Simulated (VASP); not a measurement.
# LaAgS2 (P1) in VASP: single point with PBEsol

Aim: the single point of LaAgS2 with PBEsol.

All numbers are computed with VASP 6.6.1; they aren't measurements. Logs are shortened: lines on timing, memory, paths and dates and some standing lists are left out, and cuts for length are marked.

### 1 The cell of the first run

The typed cell holds 8 atoms: a = 7.362 Å, b = 7.363 Å, c = 7.666 Å, α = 135.71°, β = 135.70°, γ = 64.13°.

### 2 Single point, PBEsol

Contents of INCAR:

```
SYSTEM = LaAgS2
PREC = Accurate
ENCUT = 520
EDIFF = 1E-6
ISMEAR = -1
SIGMA = 0.05
LREAL = .False.
LASPH = .True.
NELM = 60
ALGO = Normal
ISIF = 2
LWAVE = .False.
LCHARG = .False.
GGA = PS
NBANDS = 44
```

Contents of KPOINTS:

```
regular mesh
0
Gamma
  4 4 4
  0 0 0
```

Contents of POSCAR:

```
LaAgS2
1.0
   -2.8884581919      2.6418667548      6.2352213793
    2.6396733244     -2.8863021502      6.2386719859
    3.0298659958      3.0277032406     -6.3575440086
Ag S La
2 4 2
Direct
    0.7806785422      0.2019711367      0.3632440686
   -0.0503136390      0.0329145906     -0.1368223606
    0.4745931856     -0.0084656760      0.5573528892
    0.7393623162      0.7269104926      0.0574788120
    0.0123180629      0.5335211347      0.5494226986
    0.2812701348      0.2645587269      0.0494057762
    0.2646610366      0.7392151747      0.5480620087
    0.4869670927      0.5168050208      0.0479636233
```

Potentials or basis: VASP PAW PBE potentials, release 64 (Ag, S, La).

Started as:

```console
> cat potpaw_PBE.64/Ag/POTCAR potpaw_PBE.64/S/POTCAR potpaw_PBE.64/La/POTCAR > POTCAR
> mpirun -np 1 vasp_std > vasp.out
```

OUTCAR:

```text
SYSTEM = LaAgS2
   PREC = Accurate
   ENCUT = 520
   EDIFF = 1E-6
   ISMEAR = -1
   LREAL = .False.
   LASPH = .True.
   NELM = 60
   ISIF = 2
   GGA = PS

 ion  position               nearest neighbor table
   1  0.781  0.202  0.363-   4 2.45   5 2.46   6 2.64   7 3.45   8 3.47
   2  0.950  0.033  0.863-   3 2.45   6 2.46   5 2.64   8 3.45   7 3.47
   3  0.475  0.992  0.557-   2 2.45   7 2.83   8 2.85   8 2.86
   4  0.739  0.727  0.057-   1 2.45   8 2.83   7 2.85   7 2.86
   5  0.012  0.534  0.549-   1 2.46   2 2.64   8 2.83   8 2.86   7 2.87
   6  0.281  0.265  0.049-   2 2.46   1 2.64   7 2.83   7 2.86   8 2.87
   7  0.265  0.739  0.548-   3 2.83   6 2.83   4 2.85   4 2.86   6 2.86   5 2.87   1 3.45   2 3.47

   8  0.487  0.517  0.048-   4 2.83   5 2.83   3 2.85   3 2.86   5 2.86   6 2.87   2 3.45   1 3.47

  LATTYP: Found a triclinic cell.
 ALAT       =     5.6725480103
 B/A-ratio  =     1.3782141200
 C/A-ratio  =     1.2820694918
 COS(alpha) =     0.0001567543
 COS(beta)  =     0.3741183139
 COS(gamma) =     0.6890937336

  Lattice vectors:

 A1 = (  -5.6695393202,  -0.1414010904,   0.1188720227)
 A2 = (  -5.5281315163,   5.5281689050,  -0.0034506066)
 A3 = (  -2.7810811283,  -2.7832678452,  -6.1163493566)

Analysis of symmetry for initial positions (statically):
=====================================================================
 Subroutine PRICEL returns:
 Original cell was already a primitive cell.

 Routine SETGRP: Setting up the symmetry group for a
 triclinic supercell.

 Subroutine GETGRP returns: Found  1 space group operations
 (whereof  1 operations were pure point group operations)
 out of a pool of  2 trial point group operations.

The static configuration has the point symmetry C_1 .

Analysis of symmetry for dynamics (positions and initial velocities):
=====================================================================
 Subroutine PRICEL returns:
 Original cell was already a primitive cell.

 Routine SETGRP: Setting up the symmetry group for a
 triclinic supercell.

 Subroutine GETGRP returns: Found  1 space group operations
 (whereof  1 operations were pure point group operations)
 out of a pool of  2 trial point group operations.

The dynamic configuration has the point symmetry C_1 .

 Subroutine INISYM returns: Found  1 space group operations
 (whereof  1 operations are pure point group operations),
 and found     1 'primitive' translations

[... 112 lines left out ...]
   ISIF   =      2    stress and relaxation
   ISYM   =      2    0-nonsym 1-usesym 2-fastsym
   POTIM  = 0.5000    time-step for ionic-motion
   TEBEG  =    0.0;   TEEND  =   0.0 temperature during run
   PSTRESS=    0.0 pullay stress
   NELECT =      68.0000    total number of electrons
   NUPDOWN=      -1.0000    fix difference up-down
   EMIN   =  10.00;   EMAX   =-10.00  energy-range for DOS
   EFERMI =   0.00;   METHOD = LEGACY
   ISMEAR =    -1;   SIGMA  =   0.05  broadening in eV -4-tet -1-fermi 0-gaus
   EFERMI_NEDOS =   21; number of points for ismear=-14 and -15
   IALGO  =     38    algorithm
   IMIX   =      4    mixing-type and parameters
     AMIX     =   0.40;   BMIX     =  1.00
     AMIX_MAG =   1.60;   BMIX_MAG =  1.00
  volume/ion in A,a.u.               =      25.02       168.87
  Fermi-wavevector in a.u.,A,eV,Ry     =   1.142256  2.158551 17.752181  1.304748
  Thomas-Fermi vector in A             =   2.278954
   LORBIT       =      0    0 simple, 1 ext, 2 COOP (PROOUT), +10 PAW based schemes
   GGA     = PS    functional components
   LHFCALC =     F    Hartree Fock is set to
   AEXX    =    0.0000 exact exchange contribution
   IVDW    =     0    specifies the selected vdW correction
   LEPSILON=     F    determine dielectric tensor
   LRPA    =     F    only Hartree local field effects (RPA)
 non-spin polarized calculation
  energy-cutoff  :      520.00
  volume of cell :      200.19
 maximum number of plane-waves:      5407
 NGX is ok and might be reduce to    56
   NGX = 27   NGY = 27   NGZ = 29

 number of electron      67.9999999 magnetization

 Free energy of the ion-electron system (eV)
  ---------------------------------------------------
  ext. energy  EPLUGINS =         0.00000000
  ---------------------------------------------------
  free energy    TOTEN  =       -45.52958885 eV

  energy without entropy =      -45.52958884  energy(sigma->0) =      -45.52958885

 E-fermi :   5.8261     XC(G=0):  -9.7184

 val. band max:        4.9498609802   @ k =   0.5000   0.5000   0.0000
 cond. band min:       6.6733115596   @ k =   0.0000   0.0000   0.0000
 fundamental gap:      1.7234505794
 Fermi energy:         5.8261100863

 k-point     1 :       0.0000    0.0000    0.0000
  band No.  band energies     occupation
      1     -26.6329      2.00000
      2     -26.5892      2.00000
      3     -10.8718      2.00000
      4     -10.6019      2.00000
      5     -10.5758      2.00000
      6     -10.4702      2.00000
[... 1117 lines left out ...]
     43       8.2923      0.00000
     44       8.3142      0.00000

 [... further k-points ...]

------------------------ aborting loop because EDIFF is reached ----------------------------------------

  FORCE on cell =-STRESS in cart. coord.  units (eV):
  Direction    XX          YY          ZZ          XY          YZ          ZX
  --------------------------------------------------------------------------------------
  -------------------------------------------------------------------------------------
  Total       -0.0988237     -0.0988952     -0.0559043      0.0047840     -0.0242653     -0.0301762
  in kB       -0.7909124     -0.7914851     -0.4474174      0.0382880     -0.1942018     -0.2415082
  external PRESSURE =      -0.6766050 kB  Pullay stress =       0.0000000 kB

 VOLUME and BASIS-vectors are now :
 -----------------------------------------------------------------------------
  energy-cutoff  :      520.00
  volume of cell :      200.19
      direct lattice vectors                 reciprocal lattice vectors
    -2.888458192  2.641866755  6.235221379    -0.002692709  0.178251219  0.083606695
     2.639673324 -2.886302150  6.238671986     0.178201290 -0.002639413  0.083669836
     3.029865996  3.027703241 -6.357544009     0.172228420  0.172231505  0.006810007

 POSITION                                       TOTAL-FORCE (eV/Angst)
 -----------------------------------------------------------------------------------
     -0.62124      2.57929      3.81840        -0.005562     -0.001237      0.001667
     -0.04093      5.02739      0.63916        -0.001205     -0.005176      0.001386
      2.93519      0.07944      5.60166        -0.001927      0.003740     -0.001600
     -0.04266      0.02924      8.77962         0.004039     -0.001996     -0.001424
      3.03742      0.15613     -0.08771        -0.000875      0.000753     -0.002049
      0.03560      0.12907      3.09018         0.000736     -0.000861     -0.002194
      2.84738      0.22497      2.77761         0.003307      0.001543      0.002004
      0.10294     -0.05993      5.95559         0.001488      0.003233      0.002210
 -----------------------------------------------------------------------------------
    total drift:                               -0.000303      0.000047      0.000308

  FREE ENERGIE OF THE ION-ELECTRON SYSTEM (eV)
  ---------------------------------------------------
  free  energy   TOTEN  =       -45.5295888501 eV

  energy  without entropy=      -45.5295888447  energy(sigma->0) =      -45.52958885
```

stdout:

```text
POSCAR found type information on POSCAR AgS La
 POSCAR found :  3 types and       8 ions
 scaLAPACK will be used
 -----------------------------------------------------------------------------
|                                                                             |
|                                                                             |
|     You enforced a specific xc type in the INCAR file but a different       |
|     I HOPE YOU KNOW WHAT YOU ARE DOING!                                     |
|                                                                             |
 -----------------------------------------------------------------------------

 LDA part: xc-table for (Slater+PW92), standard interpolation
 POSCAR, INCAR and KPOINTS ok, starting setup
 FFT: planning ... GRIDC
 FFT: planning ... GRID_SOFT
 FFT: planning ... GRID
 WAVECAR not read
 entering main loop
```

Wall time 8 min (1 thread of Intel Xeon Platinum 8559C (Emerald Rapids), shared host); peak memory 0.63 GiB.

What came out:

```yaml
Free_energy: -45.5296 eV
Pressure: -0.1 GPa
Largest_force: 0.006 eV/Å
Band_gap_on_the_k_mesh: 1.72 eV (least direct gap 2.11 eV)
```

Forces on the atoms (eV/Å):
```
Ag  -0.006 -0.001  0.002
Ag  -0.001 -0.005  0.001
S   -0.002  0.004 -0.002
S    0.004 -0.002 -0.001
S   -0.001  0.001 -0.002
S    0.001 -0.001 -0.002
La   0.003  0.002  0.002
La   0.001  0.003  0.002
```

Caveat: the PAW data sets were made with another functional, which shifts forces and pressure a little; spin-orbit coupling is left out, which moves the levels of the heavy elements. A k mesh can miss the band edges.
